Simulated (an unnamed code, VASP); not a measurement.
LiF in VASP and in the unnamed code

```
CELL_PARAMETERS angstrom
3.57549 0.00000 0.00000
0.00000 1.86174 0.00000
0.00000 0.00000 4.05225
ATOMIC_POSITIONS crystal
Li 0.50000 0.00000 0.00000
Li 0.75000 0.00000 0.59544
F 0.00000 0.00000 0.00000
F 0.25000 0.00000 0.40456
```

Alike in both runs: task relaxation of cell and atoms; functional PBE; k mesh 6 × 10 × 4; occupations gaussian, width 0.1 eV; no spin polarisation.

|  | VASP | unnamed code |
| --- | --- | --- |
| version | VASP 6.6.1 | unnamed code |
| potentials or method | VASP PAW PBE potentials, release 64 (Li_sv, F), cutoff 600 eV | scalar-relativistic, plane waves, PAW |
| valence electrons in the cell | 20 | 20 |

|  | VASP | unnamed code | unnamed code less VASP |
| --- | --- | --- | --- |
| gap on the k mesh at the Fermi level, each at its own relaxed structure (eV) | 6.11 | 5.94 | -0.174 |
| relaxed volume (Å³/atom) | 9.82 | 14.25 | +4.430 |
| relaxed cell length with the largest relative difference (Å) | 2.493 | 3.810 | +1.3173 |

One of these differences is far larger than is usual between the two programs; its cause wasn't traced.

Noted on VASP's run: the cutoff is short for stress, so the pressure is rough; the volume moved by over 15 %.

Time and hardware:

- unnamed code: 210 s of wall time on 1 thread of an Arm Neoverse V1, started by `dft run input.yaml --threads 1 --pin off --max-ram 2560MiB --backend cpu --events-out ev --progress --plain --runs-dir out`.

Each run was timed once on a host shared with other jobs, which can slow it. The unnamed code's time covers its whole relaxation, of 37 steps. The unnamed code was a development build. These times show the scale of the cost.
